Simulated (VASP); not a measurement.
# Au in VASP: single point with PBE+D4

Aim: the single point of Au with PBE+D4.

Program: VASP 6.6.1. These are calculated values, not measurements. Logs are shortened: lines on timing, memory, paths and dates and some standing lists are left out, and cuts for length are marked.

### 1 The cell of the first run

The cell holds a slab with vacuum, 3 atoms: a = 2.893 Å, b = 2.893 Å, c = 28.643 Å, α = 90.00°, β = 90.00°, γ = 120.00°.

### 2 Single point, PBE+D4

Input file INCAR:

```
ALGO = Normal
DIPOL = 0.5 0.5 0.328
EDIFF = 1E-6
ENCUT = 400
GGA = PE
GGA_COMPAT = F
IDIPOL = 3
ISIF = 2
ISMEAR = 1
IVDW = 13
LASPH = T
LCHARG = F
LDIPOL = T
LREAL = F
LWAVE = F
NBANDS = 24
NELM = 120
NELMDL = -8
PREC = Accurate
SIGMA = 0.1
```

Input file KPOINTS:

```
k-points
0
Gamma
  15 15 1
```

Input file POSCAR:

```
Au
1.0
    2.8932271192      0.0000000000      0.0000000000
   -1.4466135596      2.5056081842      0.0000000000
    0.0000000000      0.0000000000     28.6434134702
Au
3
Direct
    0.0000000000      0.0000000000      0.2443842808
    0.6666666667      0.3333333333      0.3283777737
    0.3333333333      0.6666666667      0.4119941690
```

Potentials or basis: VASP PAW PBE potentials, release 64 (Au).

Started as:

```sh
cat potpaw_PBE.64/Au/POTCAR > POTCAR
mpirun -np 1 vasp_std > vasp.out
```

OUTCAR:

```text
EDIFF = 1E-6
   ENCUT = 400
   GGA = PE
   ISIF = 2
   ISMEAR = 1
   IVDW = 13
   LASPH = T
   LREAL = F
   NELM = 120
   NELMDL = -8
   PREC = Accurate

 ion  position               nearest neighbor table
   1  0.000  0.000  0.244-   2 2.93   2 2.93   2 2.93
   2  0.667  0.333  0.328-   3 2.92   3 2.92   3 2.92   1 2.93   1 2.93   1 2.93
   3  0.333  0.667  0.412-   2 2.92   2 2.92   2 2.92

  LATTYP: Found a hexagonal cell.
 ALAT       =     2.8932271192
 C/A-ratio  =     9.9001607168

  Lattice vectors:

 A1 = (   2.8932271192,   0.0000000000,   0.0000000000)
 A2 = (  -1.4466135596,   2.5056081842,   0.0000000000)
 A3 = (   0.0000000000,   0.0000000000,  28.6434134702)

Analysis of symmetry for initial positions (statically):
=====================================================================
 Subroutine PRICEL returns:
 Original cell was already a primitive cell.

 Routine SETGRP: Setting up the symmetry group for a
 hexagonal supercell.

 Subroutine GETGRP returns: Found  6 space group operations
 (whereof  6 operations were pure point group operations)
 out of a pool of 24 trial point group operations.

The static configuration has the point symmetry C_3v.

Analysis of symmetry for dynamics (positions and initial velocities):
=====================================================================
 Subroutine PRICEL returns:
 Original cell was already a primitive cell.

 Routine SETGRP: Setting up the symmetry group for a
 hexagonal supercell.

 Subroutine GETGRP returns: Found  6 space group operations
 (whereof  6 operations were pure point group operations)
 out of a pool of 24 trial point group operations.

The dynamic configuration has the point symmetry C_3v.

 Subroutine INISYM returns: Found  6 space group operations
 (whereof  6 operations are pure point group operations),
 and found     1 'primitive' translations

----------------------------------------------------------------------------------------

                                     Primitive cell

  volume of cell :     207.6445

  direct lattice vectors                    reciprocal lattice vectors
     2.893227119  0.000000000  0.000000000     0.345634808  0.199552349  0.000000000
    -1.446613560  2.505608184  0.000000000     0.000000000  0.399104699  0.000000000
     0.000000000  0.000000000 28.643413470     0.000000000  0.000000000  0.034912040

  length of vectors
     2.893227119  2.893227119 28.643413470     0.399104699  0.399104699  0.034912040

  position of ions in fractional coordinates (direct lattice)
     0.000000000  0.000000000  0.244384281
     0.666666667  0.333333333  0.328377774
     0.333333333  0.666666667  0.411994169

  ion indices of the primitive-cell ions
   primitive index   ion index
                 1           1
                 2           2
                 3           3

----------------------------------------------------------------------------------------

 KPOINTS: k-points

Automatic generation of k-mesh.
 Grid dimensions read from file:
 generate k-points for:   15   15    1

 Generating k-lattice:

  Cartesian coordinates                     Fractional coordinates (reciprocal lattice)
     0.023042321  0.013303490  0.000000000     0.066666667  0.000000000  0.000000000
     0.000000000  0.026606980  0.000000000     0.000000000  0.066666667  0.000000000
     0.000000000  0.000000000  0.034912040     0.000000000  0.000000000  1.000000000

  Length of vectors
     0.026606980  0.026606980  0.034912040

  Shift w.r.t. Gamma in fractional coordinates (k-lattice)
     0.000000000  0.000000000  0.000000000

 Subroutine IBZKPT returns following result:
 ===========================================

 Found     27 irreducible k-points:

 Following reciprocal coordinates:
            Coordinates               Weight
  0.000000  0.000000  0.000000      1.000000
  0.066667 -0.000000  0.000000      6.000000
  0.133333 -0.000000  0.000000      6.000000
  0.200000 -0.000000  0.000000      6.000000
  0.266667 -0.000000  0.000000      6.000000
  0.333333 -0.000000  0.000000      6.000000
[... 16 lines left out ...]
  0.333333  0.200000  0.000000     12.000000
  0.400000  0.200000  0.000000      6.000000
 [... further k-points ...]
   k-points           NKPTS =     27   k-points in BZ     NKDIM =     27   number of bands    NBANDS=     24
   number of dos      NEDOS =    301   number of ions     NIONS =      3
   total plane-waves  NPLWV =  76800
   dimension x,y,z NGX =    20 NGY =   20 NGZ =  192
   dimension x,y,z NGXF=    40 NGYF=   40 NGZF=  384
   ions per type =               3
   NGX,Y,Z   is equivalent  to a cutoff of  11.49, 11.49, 11.14 a.u.
   NGXF,Y,Z  is equivalent  to a cutoff of  22.98, 22.98, 22.29 a.u.
 SYSTEM =  unknown system
   PREC   = accura    normal or accurate (medium, high low for compatibility)
   ISTART =      0    job   : 0-new  1-cont  2-samecut
   ICHARG =      2    charge: 1-file 2-atom 10-const
   ISPIN  =      1    spin polarized calculation?
   LNONCOLLINEAR =      F non collinear calculations
   LSORBIT =      F    spin-orbit coupling
   LASPH  =      T    aspherical Exc in radial PAW
   ENCUT  =  400.0 eV  29.40 Ry    5.42 a.u.   4.72  4.72 46.71*2*pi/ulx,y,z
   NELM   =    120;   NELMIN=  2; NELMDL= -8     # of ELM steps
   EDIFF  = 0.1E-05   stopping-criterion for ELM
   LREAL  =      F    real-space projection
   EDIFFG = 0.1E-04   stopping-criterion for IOM
   NSW    =      0    number of steps for IOM
   IBRION =     -1    ionic relax: 0-MD 1-quasi-New 2-CG
   NFREE  =      0    steps in history (QN), initial steepest desc. (CG)
   ISIF   =      2    stress and relaxation
   ISYM   =      2    0-nonsym 1-usesym 2-fastsym
   POTIM  = 0.5000    time-step for ionic-motion
   TEBEG  =    0.0;   TEEND  =   0.0 temperature during run
   PSTRESS=    0.0 pullay stress
   NELECT =      33.0000    total number of electrons
   NUPDOWN=      -1.0000    fix difference up-down
   EMIN   =  10.00;   EMAX   =-10.00  energy-range for DOS
   EFERMI =   0.00;   METHOD = LEGACY
   ISMEAR =     1;   SIGMA  =   0.10  broadening in eV -4-tet -1-fermi 0-gaus
   EFERMI_NEDOS =   21; number of points for ismear=-14 and -15
   IALGO  =     38    algorithm
   IMIX   =      4    mixing-type and parameters
     AMIX     =   0.40;   BMIX     =  1.00
     AMIX_MAG =   1.60;   BMIX_MAG =  1.00
  volume/ion in A,a.u.               =      69.21       467.08
  Fermi-wavevector in a.u.,A,eV,Ry     =   0.886760  1.675733 10.698845  0.786343
  Thomas-Fermi vector in A             =   2.007968
   LORBIT       =      0    0 simple, 1 ext, 2 COOP (PROOUT), +10 PAW based schemes
   GGA     = PE    functional components
   LHFCALC =     F    Hartree Fock is set to
   AEXX    =    0.0000 exact exchange contribution
   IVDW    =    13    specifies the selected vdW correction
   LEPSILON=     F    determine dielectric tensor
   LRPA    =     F    only Hartree local field effects (RPA)
 non-spin polarized calculation
 Methfessel and Paxton  Order N= 1 SIGMA  =   0.10
  energy-cutoff  :      400.00
  volume of cell :      207.64
 maximum number of plane-waves:      3799
 NGX is ok and might be reduce to    20

 dipolmoment           0.000000      0.000000      0.003099 electrons x Angstroem

 number of electron      33.0000006 magnetization

 dipolmoment           0.000000      0.000000     -0.000176 electrons x Angstroem

 Free energy of the ion-electron system (eV)
  ---------------------------------------------------
  ext. energy  EPLUGINS =         0.00000000
  ---------------------------------------------------
  free energy    TOTEN  =        -9.06931917 eV

  energy without entropy =       -9.06748513  energy(sigma->0) =       -9.06870782

 E-fermi :  -1.6307     XC(G=0):  -3.7510

 val. band max:       -1.6501491106   @ k =   0.1333   0.1333   0.0000
 cond. band min:      -1.5843915023   @ k =   0.2000   0.0667   0.0000
 fundamental gap:      0.0657576083
 Fermi energy:        -1.6306942069

 k-point     1 :       0.0000    0.0000    0.0000
  band No.  band energies     occupation
      1     -10.4024      2.00000
      2      -8.9054      2.00000
      3      -8.4755      2.00000
      4      -6.0829      2.00000
      5      -5.9091      2.00000
      6      -5.9091      2.00000
[... 16 lines left out ...]
     23       4.3713      0.00000
     24       4.5645      0.00000

 k-point     2 :       0.0667   -0.0000    0.0000
  band No.  band energies     occupation
      1     -10.2666      2.00000
      2      -8.7684      2.00000
      3      -8.3522      2.00000
      4      -6.0754      2.00000
      5      -6.0039      2.00000
      6      -5.8370      2.00000
[... 16 lines left out ...]
     23       4.4794      0.00000
     24       4.6581      0.00000

 k-point     3 :       0.1333   -0.0000    0.0000
  band No.  band energies     occupation
      1      -9.8760      2.00000
      2      -8.3864      2.00000
      3      -8.0133      2.00000
      4      -6.2473      2.00000
      5      -6.1186      2.00000
      6      -5.9991      2.00000
[... 16 lines left out ...]
     23       4.8036      0.00000
     24       4.9422      0.00000

 k-point     4 :       0.2000   -0.0000    0.0000
  band No.  band energies     occupation
      1      -9.2934      2.00000
      2      -7.8968      2.00000
      3      -7.5849      2.00000
      4      -6.5293      2.00000
      5      -6.3094      2.00000
      6      -5.9702      2.00000
[... 16 lines left out ...]
     23       5.3409      0.00000
     24       5.4252      0.00000

 k-point     5 :       0.2667   -0.0000    0.0000
  band No.  band energies     occupation
      1      -8.6699      2.00000
      2      -7.6395      2.00000
      3      -7.3472      2.00000
      4      -6.8259      2.00000
      5      -6.2712      2.00000
      6      -5.9940      2.00000
[... 16 lines left out ...]
     23       6.0642      0.00000
     24       6.1239      0.00000

 k-point     6 :       0.3333   -0.0000    0.0000
  band No.  band energies     occupation
      1      -8.2474      2.00000
      2      -7.6909      2.00000
      3      -7.4017      2.00000
      4      -7.1094      2.00000
      5      -6.2152      2.00000
      6      -5.9598      2.00000
[... 16 lines left out ...]
     23       6.2732      0.00000
     24       6.8470      0.00000
[... 379 lines left out ...]
 k-point    21 :       0.2000    0.2000    0.0000
  band No.  band energies     occupation
      1      -7.7909      2.00000
      2      -7.2654      2.00000
      3      -6.8756      2.00000
      4      -6.7324      2.00000
      5      -6.2883      2.00000
      6      -6.1750      2.00000
[... 16 lines left out ...]
     23       6.5979      0.00000
     24       6.9936      0.00000

 k-point    22 :       0.2667    0.2000    0.0000
  band No.  band energies     occupation
      1      -7.4727      2.00000
      2      -7.3172      2.00000
      3      -7.0139      2.00000
      4      -6.5848      2.00000
      5      -6.3326      2.00000
      6      -6.2317      2.00000
[... 16 lines left out ...]
     23       6.7410      0.00000
     24       7.4087      0.00000

 k-point    23 :       0.3333    0.2000    0.0000
  band No.  band energies     occupation
      1      -7.3933      2.00000
      2      -7.3688      2.00000
      3      -7.1081      2.00000
      4      -6.6455      2.00000
      5      -6.4032      2.00000
      6      -6.0544      2.00000
[... 16 lines left out ...]
     23       7.5020      0.00000
     24       7.8009      0.00000

 k-point    24 :       0.4000    0.2000    0.0000
  band No.  band energies     occupation
      1      -7.3955      2.00000
      2      -7.3820      2.00000
      3      -7.1354      2.00000
      4      -6.6837      2.00000
      5      -6.4306      2.00000
      6      -5.9638      2.00000
[... 16 lines left out ...]
     23       7.6597      0.00000
     24       7.9055      0.00000

 [... further k-points ...]

------------------------ aborting loop because EDIFF is reached ----------------------------------------

 vacuum level on the upper side and lower side of the slab       (xc-potential included)        -0.167        -0.164

  DFT-D4 for vdW energy calculation

  Edisp (eV):   -1.46056

  FORCE on cell =-STRESS in cart. coord.  units (eV):
  Direction    XX          YY          ZZ          XY          YZ          ZX
  --------------------------------------------------------------------------------------
  -------------------------------------------------------------------------------------
  Total      -2.35257    -2.35257    -0.08351    -0.00000     0.00000    -0.00000
  in kB     -18.15236   -18.15236    -0.64434    -0.00000     0.00000    -0.00000
  external pressure =      -12.32 kB  Pullay stress =        0.00 kB

 VOLUME and BASIS-vectors are now :
 -----------------------------------------------------------------------------
  energy-cutoff  :      400.00
  volume of cell :      207.64
      direct lattice vectors                 reciprocal lattice vectors
     2.893227119  0.000000000  0.000000000     0.345634808  0.199552349  0.000000000
    -1.446613560  2.505608184  0.000000000     0.000000000  0.399104699  0.000000000
     0.000000000  0.000000000 28.643413470     0.000000000  0.000000000  0.034912040

 POSITION                                       TOTAL-FORCE (eV/Angst)
 -----------------------------------------------------------------------------------
      0.00000      0.00000      7.00000        -0.000000      0.000000      0.032448
      1.44661      0.83520      9.40586        -0.000000      0.000000     -0.039056
     -0.00000      1.67041     11.80092         0.000000      0.000000      0.006608
 -----------------------------------------------------------------------------------
    total drift:                               -0.000000     -0.000000      0.000015

  FREE ENERGIE OF THE ION-ELECTRON SYSTEM (eV)
  ---------------------------------------------------
  free  energy   TOTEN  =       -10.5298810854 eV

  energy  without entropy=      -10.5280470381  energy(sigma->0) =      -10.52926974

 vacuum level on the upper side and lower side of the slab         3.429         3.432
```

It took 1.9 min on 1 thread of Intel Xeon (Emerald Rapids), shared host; peak memory 0.28 GiB.

What came out:

- Free energy: -10.5299 eV
- Largest force: 0.039 eV/Å
- Band gap on the k mesh: zero (an odd number of electrons rules out a gap without spin polarisation)
- Dispersion energy per atom: -0.487 eV

Forces in eV/Å, atoms in the order of the input:
```
Au   0.000  0.000  0.032
Au   0.000  0.000 -0.039
Au   0.000  0.000  0.007
```

Caveat: spin-orbit coupling is left out, which moves the levels of the heavy elements.

The gap in the log of VASP goes by the Fermi energy; the results here count the filled bands.